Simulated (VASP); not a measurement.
# Be (P6_3/mmc) in VASP: further runs

Be is run at these levels: PBEsol; tasks: elastic constants.

Everything below comes from runs of VASP 6.6.1. Logs are shortened: lines on timing, memory, paths and dates and some standing lists are left out, and cuts for length are marked.

## 1. The cell of the first run

Symmetry: P6_3/mmc, No. 194, hexagonal system. Conventional cell: a = 2.257 Å, b = 2.257 Å, c = 3.554 Å, α = 90.00°, β = 90.00°, γ = 120.00°. Be (site symmetry -6m2) has 12 Be at 2.20 to 2.26 Å within 2.9 Å.

## 2. Elastic constants, PBEsol

INCAR

```
ALGO = Normal
EDIFF = 1E-8
ENCUT = 600
GGA = PS
GGA_COMPAT = F
IBRION = 6
ISIF = 3
ISMEAR = -1
LASPH = T
LCHARG = F
LREAL = F
LWAVE = F
NELM = 120
NFREE = 2
NSW = 1
POTIM = 0.015
PREC = Accurate
SIGMA = 0.1
```

KPOINTS

```
k-points
0
Gamma
  24 24 14
```

POSCAR

```
Be
1.0
    2.2567956629      0.0000000000      0.0000000000
   -1.1283978314      1.9544423752      0.0000000000
    0.0000000000      0.0000000000      3.5543541683
Be
2
Direct
    0.3333333333      0.6666666667      0.2500000000
    0.6666666667      0.3333333333      0.7500000000
```

Potentials or basis: VASP PAW PBE potentials, release 64 (Be).

On the command line:

```sh
$ cat potpaw_PBE.64/Be/POTCAR > POTCAR
$ mpirun -np 1 vasp_std > vasp.out
```

OUTCAR:

```text
EDIFF = 1E-8
   ENCUT = 600
   GGA = PS
   IBRION = 6
   ISIF = 3
   ISMEAR = -1
   LASPH = T
   LREAL = F
   NELM = 120
   NFREE = 2
   NSW = 1
   POTIM = 0.015
   PREC = Accurate

 ion  position               nearest neighbor table
   1  0.333  0.667  0.250-   2 2.20   2 2.20   2 2.20   2 2.20   2 2.20   2 2.20
   2  0.667  0.333  0.750-   1 2.20   1 2.20   1 2.20   1 2.20   1 2.20   1 2.20

  LATTYP: Found a hexagonal cell.
 ALAT       =     2.2567956629
 C/A-ratio  =     1.5749561322

  Lattice vectors:

 A1 = (   2.2567956629,   0.0000000000,   0.0000000000)
 A2 = (  -1.1283978314,   1.9544423752,   0.0000000000)
 A3 = (   0.0000000000,   0.0000000000,   3.5543541683)

Analysis of symmetry for initial positions (statically):
=====================================================================
 Subroutine PRICEL returns:
 Original cell was already a primitive cell.

 Routine SETGRP: Setting up the symmetry group for a
 hexagonal supercell.

 Subroutine GETGRP returns: Found 24 space group operations
 (whereof 12 operations were pure point group operations)
 out of a pool of 24 trial point group operations.

The static configuration has the point symmetry D_3d.
 The point group associated with its full space group is D_6h.

Analysis of symmetry for dynamics (positions and initial velocities):
=====================================================================
 Subroutine PRICEL returns:
 Original cell was already a primitive cell.

 Routine SETGRP: Setting up the symmetry group for a
 hexagonal supercell.

 Subroutine GETGRP returns: Found 24 space group operations
 (whereof 12 operations were pure point group operations)
 out of a pool of 24 trial point group operations.

The dynamic configuration has the point symmetry D_3d.
 The point group associated with its full space group is D_6h.

 Subroutine INISYM returns: Found 24 space group operations
 (whereof 12 operations are pure point group operations),
 and found     1 'primitive' translations

----------------------------------------------------------------------------------------

                                     Primitive cell

  volume of cell :      15.6775

  direct lattice vectors                    reciprocal lattice vectors
     2.256795663  0.000000000  0.000000000     0.443106133  0.255827445  0.000000000
    -1.128397831  1.954442375  0.000000000     0.000000000  0.511654891  0.000000000
     0.000000000  0.000000000  3.554354168     0.000000000  0.000000000  0.281345064

  length of vectors
     2.256795663  2.256795663  3.554354168     0.511654891  0.511654891  0.281345064

  position of ions in fractional coordinates (direct lattice)
     0.333333333  0.666666667  0.250000000
     0.666666667  0.333333333  0.750000000

  ion indices of the primitive-cell ions
   primitive index   ion index
                 1           1
                 2           2

----------------------------------------------------------------------------------------

 KPOINTS: k-points

Automatic generation of k-mesh.
 Grid dimensions read from file:
 generate k-points for:   24   24   14

 Generating k-lattice:

  Cartesian coordinates                     Fractional coordinates (reciprocal lattice)
[... 107 lines left out ...]
  free energy    TOTEN  =        -7.99755806 eV

  energy without entropy =       -7.99201482  energy(sigma->0) =       -7.99478644

------------------------ aborting loop because EDIFF is reached ----------------------------------------

  FORCE on cell =-STRESS in cart. coord.  units (eV):
  Direction    XX          YY          ZZ          XY          YZ          ZX
  --------------------------------------------------------------------------------------
  -------------------------------------------------------------------------------------
  Total        0.0335175      0.0335175      0.0405835      0.0000000     -0.0000000      0.0000000
  in kB        3.4253618      3.4253618      4.1474752      0.0000000     -0.0000000      0.0000000
  external PRESSURE =       3.6660663 kB  Pullay stress =       0.0000000 kB
[... 89 lines left out ...]
  FREE ENERGIE OF THE ION-ELECTRON SYSTEM (eV)
  ---------------------------------------------------
  free  energy   TOTEN  =        -7.9935409015 eV

  energy  without entropy=       -7.9882884551  energy(sigma->0) =       -7.99091468

[... ionic steps 4 to 14 ...]

--------------------------------------- Ionic step       15  -------------------------------------------

 number of electron       4.0000000 magnetization

------------------------ aborting loop because EDIFF is reached ----------------------------------------
[... 67 lines left out ...]
--------------------------------------- Ionic step       17  -------------------------------------------

 number of electron       4.0000000 magnetization

 Free energy of the ion-electron system (eV)
  ---------------------------------------------------
  ext. energy  EPLUGINS =         0.00000000
  ---------------------------------------------------
  free energy    TOTEN  =        -7.99663035 eV

  energy without entropy =       -7.99108265  energy(sigma->0) =       -7.99385650

 E-fermi :   7.0693     XC(G=0): -10.6361

 val. band max:        7.0337941867   @ k =   0.2917   0.2917   0.0000
 cond. band min:       7.0887921810   @ k =   0.2917   0.2500   0.0000
 fundamental gap:      0.0549979943
 Fermi energy:         7.0693298769

 k-point     1 :       0.0000    0.0000    0.0000
  band No.  band energies     occupation
      1      -4.3052      2.00000
      2       2.5937      2.00000
      3       8.2363      0.00002
      4      23.1901      0.00000
      5      23.1901      0.00000
      6      26.0528      0.00000
[... 199 lines left out ...]
 k-point    24 :       0.4583    0.0417    0.0000
  band No.  band energies     occupation
      1       1.9180      2.00000
      2       4.1535      2.00000
      3      10.5945      0.00000
      4      13.8233      0.00000
      5      13.8623      0.00000
      6      15.5367      0.00000

 [... further k-points ...]

------------------------ aborting loop because EDIFF is reached ----------------------------------------

  FORCE on cell =-STRESS in cart. coord.  units (eV):
  Direction    XX          YY          ZZ          XY          YZ          ZX
  --------------------------------------------------------------------------------------
  -------------------------------------------------------------------------------------
  Total        0.0345346      0.0345346      0.0445412      0.0000000      0.0000000      0.0000000
  in kB        3.5293083      3.5293083      4.5519438      0.0000000      0.0000000      0.0000000
  external PRESSURE =       3.8701868 kB  Pullay stress =       0.0000000 kB
[... 17 lines left out ...]
  FREE ENERGIE OF THE ION-ELECTRON SYSTEM (eV)
  ---------------------------------------------------
  free  energy   TOTEN  =        -7.9966303470 eV

  energy  without entropy=       -7.9910826466  energy(sigma->0) =       -7.99385650

 INTERNAL STRAIN TENSORS FROM STRAINED CELLS
 ============================================

 INTERNAL STRAIN TENSOR FOR ION    1 for displacements in x,y,z  (eV/Angst):
          X           Y           Z          XY          YZ          ZX
  --------------------------------------------------------------------------------
  x    -0.00000     0.00000    -0.00000    -2.63183     0.00000    -0.00000
  y    -2.63118     2.63202     0.00000    -0.00000     0.00000    -0.00000
  z     0.00000    -0.00000     0.00000     0.00000     0.00019     0.00000

 INTERNAL STRAIN TENSORS FROM DISPLACED ATOMS
 ============================================

 INTERNAL STRAIN TENSOR FOR ION    1 for displacements in x,y,z  (eV/Angst):
          X           Y           Z          XY          YZ          ZX
  --------------------------------------------------------------------------------
  x    -0.00000     0.00000    -0.00000    -2.66692     0.00000     0.00000
  y    -2.66692     2.66692     0.00000     0.00000     0.00000     0.00000
  z     0.00000     0.00000    -0.00000    -0.00000     0.00000     0.00000

 INTERNAL STRAIN TENSOR FOR ION    2 for displacements in x,y,z  (eV/Angst):
          X           Y           Z          XY          YZ          ZX
  --------------------------------------------------------------------------------
  x     0.00000    -0.00000     0.00000     2.66692     0.00000     0.00000
  y     2.66692    -2.66692    -0.00000    -0.00000     0.00000     0.00000
  z    -0.00000    -0.00000     0.00000     0.00000     0.00000    -0.00000

 Eigenvectors and eigenvalues of the dynamical matrix
 ----------------------------------------------------

   1 f  =   21.149539 THz   132.886471 2PiTHz  705.472673 cm-1    87.467424 meV
             X         Y         Z           dx          dy          dz
     -0.000000  1.302962  0.888589     0.000000    0.000000    0.707107
      1.128398  0.651481  2.665766     0.000000    0.000000   -0.707107
[... 21 lines left out ...]
   6 f  =    0.000000 THz     0.000000 2PiTHz    0.000000 cm-1     0.000000 meV
             X         Y         Z           dx          dy          dz
     -0.000000  1.302962  0.888589     0.000000    0.000000    0.707107
      1.128398  0.651481  2.665766     0.000000    0.000000    0.707107

--------------------------------------------------------------------------------------------------------

 ELASTIC MODULI CONTR FROM IONIC RELAXATION (kBar)
 Direction    XX          YY          ZZ          XY          YZ          ZX
 --------------------------------------------------------------------------------
 XX        -200.5493    200.5493      0.0000     -0.0000      0.0000     -0.0000
 YY         200.5493   -200.5493     -0.0000     -0.0000      0.0000     -0.0000
 ZZ           0.0000     -0.0000     -0.0000     -0.0000      0.0000      0.0000
 XY          -0.0000     -0.0000     -0.0000   -200.5493      0.0000      0.0000
 YZ           0.0000      0.0000      0.0000      0.0000      0.0000      0.0000
 ZX          -0.0000     -0.0000      0.0000      0.0000      0.0000     -0.0000
 --------------------------------------------------------------------------------

 TOTAL ELASTIC MODULI (kBar)
 Direction    XX          YY          ZZ          XY          YZ          ZX
 --------------------------------------------------------------------------------
 XX        2919.3979    545.3369    114.6114      0.0000     -0.0000     -0.0000
 YY         545.3369   2919.3979    114.6114      0.0000     -0.0000     -0.0000
 ZZ         114.6114    114.6114   3847.5244      0.0000      0.0000     -0.0000
 XY           0.0000      0.0000      0.0000   1187.0305      0.0000     -0.0000
 YZ          -0.0000     -0.0000      0.0000      0.0000   1688.1242      0.0000
 ZX          -0.0000     -0.0000      0.0000      0.0000      0.0000   1688.1241
 --------------------------------------------------------------------------------
```

It took 19 min on 1 thread of Oxide Virtual Turin-like, shared host; peak memory 0.49 GiB.

Results:

* Voigt bulk modulus: 125 GPa
* Highest phonon frequency at Γ: 705 cm⁻¹

Phonon frequencies in cm⁻¹ (negative: imaginary):
| q point | frequencies |
| --- | --- |
| (0.000, 0.000, 0.000) | 0 0 0 468 468 705 |

Elastic tensor in Voigt notation (GPa, in the Cartesian axes of the cell as first typed):
```
292  55  12   0   0   0
 55 292  12   0   0   0
 12  12 385   0   0   0
  0   0   0 169   0   0
  0   0   0   0 169   0
  0   0   0   0   0 119
```

Clamped-ion elastic tensor (GPa):
```
312  35  12   0   0   0
 35 312  12   0   0   0
 12  12 385   0   0   0
  0   0   0 169   0   0
  0   0   0   0 169   0
  0   0   0   0   0 139
```

On the elastic constants: the cell is under a pressure of 0.37 GPa, the mean of the first three numbers on the first "in kB" line of OUTCAR. By convention, VASP's IBRION = 6 tables give the curvature of the energy in logarithmic strain, while the moduli and stability follow from the slopes of stress against strain. In a stressed cell the two differ by the pressure in the nine constants of the upper-left block (C11, C12, …, C33). So 0.37 GPa was added to those nine, and the others, such as C44, are unchanged. The table in the OUTCAR excerpt is as VASP printed it.

Caveat: the PAW data sets were made with another functional, which shifts forces and pressure a little.

## 3. Elastic constants, PBEsol

This run uses another cell than the first one, of 7.08 Å³/atom.

INCAR

```
SYSTEM = Be
PREC     = Accurate       ! precision mode
ENCUT    = 600            ! plane-wave cutoff, eV
EDIFF    = 1E-8           ! SCF threshold, eV
ISMEAR   = -1             ! smearing method
SIGMA    = 0.1            ! smearing width, eV
LREAL    = .FALSE.        ! projectors in reciprocal space
LASPH    = .TRUE.         ! aspherical terms in the spheres
NELM     = 120            ! most SCF steps
ALGO     = Normal         ! electronic algorithm
ISIF     = 3              ! what is computed and relaxed
LWAVE    = .FALSE.        ! write WAVECAR
LCHARG   = .TRUE.         ! write CHGCAR
GGA      = PS             ! functional
NBANDS   = 9              ! bands
IBRION   = 6              ! ionic algorithm
NFREE    = 2            
POTIM    = 0.015          ! step
NSW      = 1              ! ionic steps
GGA_COMPAT= .FALSE.
```

KPOINTS

```
Automatic mesh
0
G
  24 24 14
  0 0 0
```

POSCAR

```
Be
1.0
    2.1777539202      0.0000000000      0.0000000000
   -1.0888769601      1.8859902180      0.0000000000
    0.0000000000      0.0000000000      3.4454365512
Be
2
Direct
    0.3333333333      0.6666666667      0.2500000000
    0.6666666667      0.3333333333      0.7500000000
```

Potentials or basis: VASP PAW PBE potentials, release 64 (Be).

On the command line:

```sh
$ cat potpaw_PBE.64/Be/POTCAR > POTCAR
$ mpirun -np 1 vasp_std > vasp.out
```

Wall time 12 min (1 thread of Oxide Virtual Turin-like, shared host); peak memory 0.62 GiB.

It converged, with:

| Quantity | Value |
| --- | --- |
| Voigt bulk modulus | 173 GPa |
| Highest phonon frequency at Γ | 804 cm⁻¹ |

Phonon frequencies in cm⁻¹ (negative: imaginary):
| q point | frequencies |
| --- | --- |
| (0.000, 0.000, 0.000) | 0 0 0 506 506 804 |

Elastic tensor in Voigt notation (GPa, in the Cartesian axes of the cell as first typed):
```
372  99  31   0   0   0
 99 372  31   0   0   0
 31  31 494   0   0   0
  0   0   0 197   0   0
  0   0   0   0 197   0
  0   0   0   0   0 137
```

Clamped-ion elastic tensor (GPa):
```
405  66  31   0   0   0
 66 405  31   0   0   0
 31  31 494   0   0   0
  0   0   0 197   0   0
  0   0   0   0 197   0
  0   0   0   0   0 169
```

On the elastic constants: here the cell is under a pressure of 15.5 GPa, so 15.5 GPa was added to the nine constants of the upper-left block (C11, C12, …, C33). That makes C11 372 GPa in place of 356, and the Voigt bulk modulus 173 GPa in place of 158.

Caveat: the cell is under stress, which shifts elastic constants; the PAW data sets were made with another functional, which shifts forces and pressure a little.
